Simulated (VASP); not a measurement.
A run of VASP 6.6.1 is set up as follows.

File INCAR:

```
SYSTEM = ZrH3
PREC = Accurate
ENCUT = 500
EDIFF = 1E-7
ISMEAR = 0
SIGMA = 0.1
LREAL = .False.
LASPH = .True.
NELM = 120
ALGO = Normal
ISIF = 3
LWAVE = .False.
LCHARG = .False.
GGA = PE
IBRION = 2
NSW = 90
EDIFFG = -0.04
GGA_COMPAT = .False.
NELMIN = 4
```

The input KPOINTS:

```
regular mesh
0
Gamma
  6 6 6
  0 0 0
```

The input POSCAR:

```
ZrH3
1.0
   -2.2040544100      2.2040544100      2.2040544100
    2.2040544100     -2.2040544100      2.2040544100
    2.2040544100      2.2040544100     -2.2040544100
Zr H
1 3
Direct
    0.0000000000      0.0000000000      0.0000000000
    0.0000000000      0.5000000000      0.5000000000
    0.5000000000      0.0000000000      0.5000000000
    0.5000000000      0.5000000000      0.0000000000
```

Potentials or basis: VASP PAW PBE potentials, release 64 (Zr_sv, H).

Command:

```sh
$ cat potpaw_PBE.64/Zr_sv/POTCAR potpaw_PBE.64/H/POTCAR > POTCAR
$ mpirun -np 1 vasp_std > vasp.out
```

Task: Estimate the relaxed cell.

Result: a = 3.463 Å, b = 3.463 Å, c = 3.463 Å, α = 109.47°, β = 109.47°, γ = 109.47°.

Task: What does it give for the band gap on the k mesh?

Result: Zero (an odd number of electrons rules out a gap without spin polarisation).

Task: Predict the relaxed volume.

Result: 7.99 Å³/atom.

Step by step:
```
step  energy change (eV)  largest force (eV/Å)  pressure (GPa)  volume (Å³)
   1              0.0000                0.0000          -17.15        42.83
   2             -0.5920                0.0000           -9.80        36.11
   3             -0.7244                0.0000           -2.02        32.71
   4             -0.7285                0.0000            0.29        31.96
```

Caveat: the volume moved by over 15 % at a fixed basis, so the end points are rough; an odd number of electrons without spin polarisation forces a metal; a magnetic or distorted state may lie lower.

Time and hardware: the PBE cell relaxation behind this (4 atoms in its input) took 35 s on one MPI rank of Intel Xeon (Emerald Rapids). The host was shared with other jobs.
